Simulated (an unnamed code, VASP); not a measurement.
Two plane-wave programs on Si8GeSb3S2

Contents of INCAR:

```
  ALGO = Normal
  EDIFF = 1E-7
  ENCUT = 520
  GGA = PE
  ISIF = 2
  ISMEAR = -1
  IVDW = 12
  LASPH = True
  LCHARG = False
  LREAL = False
  LWAVE = False
  NBANDS = 50
  NELM = 60
  PREC = Accurate
  SIGMA = 0.1637
```

The input KPOINTS:

```
k-points
0
Gamma
  3 4 3
```

POSCAR

```
Si8GeSb3S2
1.0
    6.9844320000     -0.0408370000     -0.0068710000
   -0.0408370000      6.8442120000     -0.2202700000
   -0.0068710000     -0.2202700000      7.0988770000
Ge S Sb Si
1 2 3 8
Direct
    0.4519784335      0.4929580381      0.7408718452
    0.6254884997      0.6560226382      0.4409390679
    0.3061945835      0.4495082938      0.1849392152
    0.9994215713      0.3336463544      0.5502345371
    0.1393100072      0.0970920309      0.0828863775
    0.9187989670      0.9060312793      0.3177358267
    0.3195857541      0.8026531356      0.2861281676
    0.5658323023      0.8169831430      0.0445694111
    0.1212392759      0.7574852772      0.6342698378
    0.7198885714      0.1329652718      0.1389215650
    0.4591023704      0.1811724161      0.4922543742
    0.7364282071      0.8648258835      0.6971343357
    0.3329901035      0.0072596142      0.7663918485
    0.7717261229      0.5269870188      0.0296730821
```

Input for the unnamed code:

```yaml
crystal:
  lattice:
    - [6.984432, -0.040837, -0.006871]
    - [-0.040837, 6.844212, -0.22027]
    - [-0.006871, -0.22027, 7.098877]
  atoms:
    - { symbol: Ge, position: [0.4519784335, 0.4929580381, 0.7408718452] }
    - { symbol: S, position: [0.6254884997, 0.6560226382, 0.4409390679] }
    - { symbol: S, position: [0.3061945835, 0.4495082938, 0.1849392152] }
    - { symbol: Sb, position: [0.9994215713, 0.3336463544, 0.5502345371] }
    - { symbol: Sb, position: [0.1393100072, 0.0970920309, 0.0828863775] }
    - { symbol: Sb, position: [0.918798967, 0.9060312793, 0.3177358267] }
    - { symbol: Si, position: [0.3195857541, 0.8026531356, 0.2861281676] }
    - { symbol: Si, position: [0.5658323023, 0.816983143, 0.0445694111] }
    - { symbol: Si, position: [0.1212392759, 0.7574852772, 0.6342698378] }
    - { symbol: Si, position: [0.7198885714, 0.1329652718, 0.138921565] }
    - { symbol: Si, position: [0.4591023704, 0.1811724161, 0.4922543742] }
    - { symbol: Si, position: [0.7364282071, 0.8648258835, 0.6971343357] }
    - { symbol: Si, position: [0.3329901035, 0.0072596142, 0.7663918485] }
    - { symbol: Si, position: [0.7717261229, 0.5269870188, 0.0296730821] }
basis:
  ecutwfc: 420
kpoints:
  mp_grid: { grid: [3, 4, 3] }
hamiltonian:
  xc: pbe
  dispersion: d3bj
scf:
  occupations: { method: fermi_dirac, width: 0.1637 }
output:
  forces: true
  stress: true
  eigenvalues: true
  populations: true
  write_density: true
  write_potential: true
  elf: true
  volumetric_format: npy
```

Alike in both runs: task single point; functional PBE; dispersion D3(BJ); k mesh 3 × 4 × 3; occupations fermi-dirac, width 0.1637 eV; no spin polarisation.

|  | VASP | unnamed code |
| --- | --- | --- |
| version | VASP 6.6.1 | unnamed code |
| potentials or method | VASP PAW PBE potentials, release 64 (Ge_d, S, Sb, Si) | scalar-relativistic, plane waves, PAW |
| plane-wave cutoff (eV) | 520 | 420 |
| valence electrons in the cell | 73 | 103 |

VASP gave:

| Quantity | Value |
| --- | --- |
| gap on the k mesh at the Fermi level (eV) | none |
| rms of the force components (eV/Å) | 0.712 |

**Question.** What did the unnamed code give for the same quantities?

**Answer.** gap on the k mesh at the Fermi level (eV): none; rms of the force components (eV/Å): 0.696.

Atom by atom the forces differ by 0.019 eV/Å (rms over components). A gap of «none» marks a metal or a gap that the smearing closes. VASP's potentials hold 73 valence electrons a cell and the unnamed code's 103, so a difference there can come from the potentials and not from the codes. The unnamed code's warnings: dispersion switch in reach.

Neither program's run includes spin-orbit coupling.

How long it took:

- unnamed code: 39 s of wall time on 2 threads of an Arm Neoverse V1, started by `dft run input.yaml --threads 2 --pin off --max-ram 5120MiB --backend cpu --events-out ev --progress --plain --runs-dir out`.

Each time is that of a single run on a host shared with other jobs, which can slow it. A run may also have computed things that aren't shown. The unnamed code was a development build. These times show the scale of the cost.
